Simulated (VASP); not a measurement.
## W: single point with PBE

W:

```
CELL_PARAMETERS angstrom
-1.58234 1.58234 1.58234
1.58234 -1.58234 1.58234
1.58234 1.58234 -1.58234
ATOMIC_POSITIONS crystal
W 0.00000 0.00000 0.00000
```

```yaml
Program: VASP 6.6.1
Task: single point
Functional: PBE
Potentials_or_basis: VASP PAW PBE potentials, release 64 (W_sv)
Cutoff: 500 eV
k_mesh: 16 × 16 × 16
Occupations: fermi-dirac, width 0.1 eV
Spin: no spin polarisation
Dipole_correction: no
Further_INCAR_settings: ALGO = Normal; EDIFF = 1e-06; NBANDS = 13
```

| Quantity | Value |
| --- | --- |
| Pressure | 6.0 GPa |
| Band gap on the k mesh | zero (bands 7 and 8 overlap by 6.40 eV) |

Levels at points of the mesh, in eV from the Fermi level:
```
           k point  band 3  band 4  band 5  band 6  band 7  band 8  band 9  band 10  band 11  band 12
(0.00, 0.00, 0.00)  -37.75  -37.75   -9.65   -1.24   -1.24   -1.24    2.25     2.25    14.51    14.51
(0.50, 0.00, 0.00)  -38.17  -37.76   -6.29   -3.58    0.67    2.15    3.13     6.15    11.08    11.48
(0.50, 0.50, 0.50)  -38.65  -38.65   -5.85   -5.85    5.16    5.16    5.16     8.24     8.24     8.24
```

Wall time 27 s on 1 thread of Intel Xeon 8259CL, on a shared host, peak memory 0.14 GiB.

Caveat: the cell stands under pressure; spin-orbit coupling is left out, which moves the levels of the heavy elements.
